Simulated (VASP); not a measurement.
**SiNi2: single point with PBEsol**

The system is SiNi2.

```xyz
6
Lattice="3.8685 0.0000 0.0000 -1.9342 3.3502 0.0000 0.0000 0.0000 4.9170" Properties=species:S:1:pos:R:3 pbc="T T T"
Si    0.0000    2.2335    3.6877
Si    1.9342    1.1167    1.2292
Ni    0.0000    0.0000   -0.1125
Ni    0.0000    0.0000    2.5710
Ni    0.0000    2.2335    1.2292
Ni    1.9342    1.1167    3.6877
```

This cell differs from its parent crystal: atoms displaced along a vibrational mode.

```json
{
  "Program": "VASP 6.6.1",
  "Task": "single point",
  "Functional": "PBEsol",
  "Potentials or basis": "VASP PAW PBE potentials, release 64 (Si, Ni)",
  "Cutoff": "520 eV",
  "k mesh": "12 × 12 × 10",
  "Occupations": "gaussian, width 0.15 eV",
  "Spin": "no spin polarisation",
  "Dipole correction": "no",
  "Further INCAR settings": "ALGO = Fast; EDIFF = 1e-06; NBANDS = 33"
}
```

```yaml
Pressure: 2.5 GPa
Largest_force: 2.524 eV/Å
Band_gap_on_the_k_mesh: zero (bands 24 and 25 overlap by 3.31 eV)
```

Forces on the atoms (eV/Å):
```
Si   0.000  0.000  0.000
Si   0.000  0.000  0.000
Ni   0.000  0.000  2.524
Ni   0.000  0.000 -2.524
Ni   0.000  0.000  0.000
Ni   0.000  0.000  0.000
```

Stress tensor (GPa, compression positive):
```
1.48 0.00 0.00
0.00 1.48 0.00
0.00 0.00 4.60
```

Levels at points of the mesh, in eV from the Fermi level:
| k point | band 22 | band 23 | band 24 | band 25 | band 26 | band 27 |
| --- | --- | --- | --- | --- | --- | --- |
| (0.00, 0.00, 0.00) | -0.66 | 0.11 | 2.72 | 2.72 | 2.75 | 2.86 |
| (0.50, 0.00, 0.00) | -1.24 | -1.03 | -0.71 | -0.52 | 1.14 | 1.83 |
| (0.00, 0.00, 0.50) | -1.21 | 2.16 | 2.28 | 3.16 | 3.16 | 3.49 |
| (0.50, 0.00, 0.50) | -1.28 | -1.03 | -0.75 | 0.80 | 1.09 | 2.87 |

Wall time 4 min on 1 thread of AMD EPYC 9R14 (Zen 4) (shared host), peak memory 0.28 GiB.

Caveat: the cell differs from its parent crystal (atoms displaced along a vibrational mode); the PAW data sets were made with another functional, which shifts forces and pressure a little. Spin polarisation is off, so any magnetic state and its effect on volume and gap are missing.
